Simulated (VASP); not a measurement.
A run of VASP 6.6.1 is set up as follows.

INCAR

```
ALGO = Normal ; EDIFF = 1E-6
ENCUT = 520 ; GGA = PE
GGA_COMPAT = False ; ISIF = 2
ISMEAR = -1 ; ISPIN = 2
LASPH = True ; LCHARG = False
LORBIT = 11 ; LREAL = False
LWAVE = False ; MAGMOM = 0 0 0 0 0 0 0 0 0 0 0 0.04 0 0 0 0.01 0.45 0 0 0.01 0.02 0 0.02 0.01 0.14 0.02 0
NBANDS = 85 ; NELECT = 127.0
NELM = 200 ; NUPDOWN = 1.0
PREC = Accurate ; SIGMA = 0.01
```

KPOINTS

```
Automatic mesh
0
Gamma
  1 1 1
  0.25 0.25 0.25
```

POSCAR

```
Si11N16
1.0
    7.6633883300      0.0000000000      0.0000000000
   -3.8316941700      6.6366889800      0.0000000000
    0.0000000000      0.0000000000      5.8522780000
Si N
11 16
Direct
    0.2283671141      0.8465698810      0.3698911774
    0.4304236975      0.2289052575     -0.2917581837
    0.8130015061      0.5745688869      0.1255687102
    0.1770078469      0.4126853026      0.3759110555
    0.5578876180      0.7081312706      0.3777795587
    0.7600920263      0.1647110484      0.1290899031
    0.2208931051      0.8247139525      0.8901270582
    0.8214668076      0.5859400692      0.6267414159
    0.1757938655      0.4037523844      0.8741765172
    0.5861328768      0.7580278382      0.8767849032
    0.7659325530      0.1573558748      0.6172721118
    0.3172335561      0.6758608115      0.3782595427
    0.6764138188      0.3263151259      0.1162243147
    0.9622812412      0.6674832907      0.3794508737
    0.2792071669      0.9663811306      0.1224420644
    0.6723642879      0.6992263784      0.1216363953
    0.3904618892      0.3927383079      0.4130924744
    0.0328336365      0.3167332395      0.1259548846
    0.6916629944      0.0099047884      0.3733746073
    0.3265300317      0.6675458219      0.8727837263
    0.6748079749      0.3245469249      0.6351468608
    0.9619004023      0.6608980793      0.8738323778
    0.2916780627      0.9752840640      0.6396676645
    0.6795492044      0.7055608624      0.6325682068
    0.3516309182      0.3409698732      0.8759911952
    0.0263120292      0.3196111806      0.6219653270
    0.6973711500      0.0203251954      0.8729482776
```

Potentials or basis: VASP PAW PBE potentials, release 64 (Si, N).

Command:

```sh
$ cat potpaw_PBE.64/Si/POTCAR potpaw_PBE.64/N/POTCAR > POTCAR
$ mpirun -np 1 vasp_std > vasp.out
```

Q: Estimate the largest force.

A: 3.045 eV/Å.

Forces in eV/Å, atoms in the order of the input:
```
Si  -0.095 -0.468 -0.003
Si  -1.234  0.567 -2.726
Si   0.097 -0.004  0.042
Si   0.150 -0.187  0.122
Si   0.156  0.209  0.103
Si  -0.043  0.112  0.005
Si  -0.014  0.065  0.107
Si   0.139  0.110  0.060
Si  -0.157  0.115 -0.022
Si   0.067 -0.039  0.114
Si   0.107  0.031  0.109
N    0.070 -0.170  0.091
N    0.230  0.236  0.417
N    0.090  0.168  0.017
N    0.011 -0.103  0.169
N   -0.044 -0.072  0.086
N    0.077 -0.457  0.790
N    0.062 -0.147  0.207
N    0.033 -0.027  0.099
N   -0.029  0.067  0.014
N    0.206  0.087 -0.100
N    0.186  0.223  0.080
N   -0.043 -0.138 -0.283
N   -0.006 -0.031  0.097
N    0.057 -0.164  0.164
N   -0.136 -0.082  0.141
N    0.061  0.100  0.100
```

Caveat: the k points lie up to 0.54 Å⁻¹ apart; the cell carries a net charge on a neutralising background, which shifts energy and pressure; the total moment is fixed, so each spin has its own Fermi level and the state may be an excited one.

Timing: the PBE single point behind this (27 atoms in its input) took 16 min of wall time on one MPI rank of Intel Xeon 8259CL. The host was shared, so the time is rough.
